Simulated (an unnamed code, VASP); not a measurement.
WS2 in VASP and in the unnamed code

```
W S
1.0
     3.18110    0.00000    0.00000
    -1.59055    2.75491    0.00000
     0.00000    0.00000   16.69648
W S
1 2
Direct
  0.33333 0.66667 0.00000
  0.66667 0.33333 0.90663
  0.66667 0.33333 0.09337
```

Change from the starting cell: strain along c alone, the other axes held, atoms relaxed: -1.5 %.

Alike in both runs: functional r2SCAN; k mesh 12 × 12 × 2; occupations gaussian, width 0.02 eV; no spin polarisation.

The unnamed code relaxed the structure, and its values are those at the end. VASP's run is a single point on that final structure, the one shown.

```csv
,VASP,unnamed code
version,VASP 6.6.1,unnamed code
potentials or method,"VASP PAW PBE potentials, release 64 (W_sv, S)","scalar-relativistic, plane waves, PAW"
plane-wave cutoff (eV),520,500
valence electrons in the cell,26,26
```

```csv
,VASP,unnamed code,unnamed code less VASP
gap on the k mesh at the Fermi level (eV),1.91,1.89,-0.015
least direct gap on the mesh (eV),1.93,1.92,-0.004
rms of the force components (eV/Å),0.012,0.002,-0.0106
```

VASP's potentials were made for PBE, not for r2SCAN. The functional is the same, so the differences come from potentials, cutoffs and numerics. The unnamed code's warnings: stress scf threshold loose.

Spin-orbit coupling is off throughout.

How long it took:

|  | VASP | unnamed code |
| --- | --- | --- |
| wall time | not given | 95 s |
| run on | 1 core | 1 thread |
| processor | AMD EPYC 9R45 (Zen 5) | Intel Xeon at 2.7 GHz |
| launch command | `mpirun -np 1 vasp_std > vasp.out` | `dft run input.yaml --threads 1 --pin off --max-ram 2560MiB --backend cpu --events-out ev --progress --plain --runs-dir out` |

Each time is that of a single run on a host shared with other jobs, which can slow it. The unnamed code's time covers its whole relaxation, of 4 steps. The unnamed code was a development build. These times show the scale of the cost.
